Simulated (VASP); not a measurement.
The system is RbAgBr2.

```
Rb Ag Br
1.0
     2.22068    1.28211    7.31998
    -2.22068    1.28211    7.31998
     0.00000   -2.56422    7.31998
Rb Ag Br
1 1 2
Direct
  0.00000 0.00000 0.00000
  0.50000 0.50000 0.50000
  0.23351 0.23351 0.23351
  0.76649 0.76649 0.76649
```

Base run:

```yaml
Program: VASP 6.6.1
Functional: r2SCAN
Potentials_or_basis: VASP PAW PBE potentials, release 64 (Rb_sv, Ag, Br)
Cutoff: 520 eV
k_mesh: 6 × 6 × 6
Occupations: gaussian, width 0.01 eV
Spin: no spin polarisation
```

Its results: band gap on the k mesh 2.71 eV (least direct gap 2.82 eV); pressure 0.0 GPa.

Question: The run is repeated on the same cell with these changes: functional from r2SCAN to PBE. What comes out?

Answer: Band gap on the k mesh 2.18 eV (least direct gap 2.30 eV); pressure 0.8 GPa.

Caveats: the PAW data sets were made with another functional, which shifts forces and pressure a little (at least some runs).

A k mesh can miss the band edges.

Wall times with 4 atoms in the input: PBE single point, 2.4 min; r2SCAN single point, 13 min. They ran on one MPI rank of virtual AMD Turin. Launch command: `mpirun -np 1 vasp_std > vasp.out`. This isn't a like-for-like benchmark. The hosts were shared with other jobs.
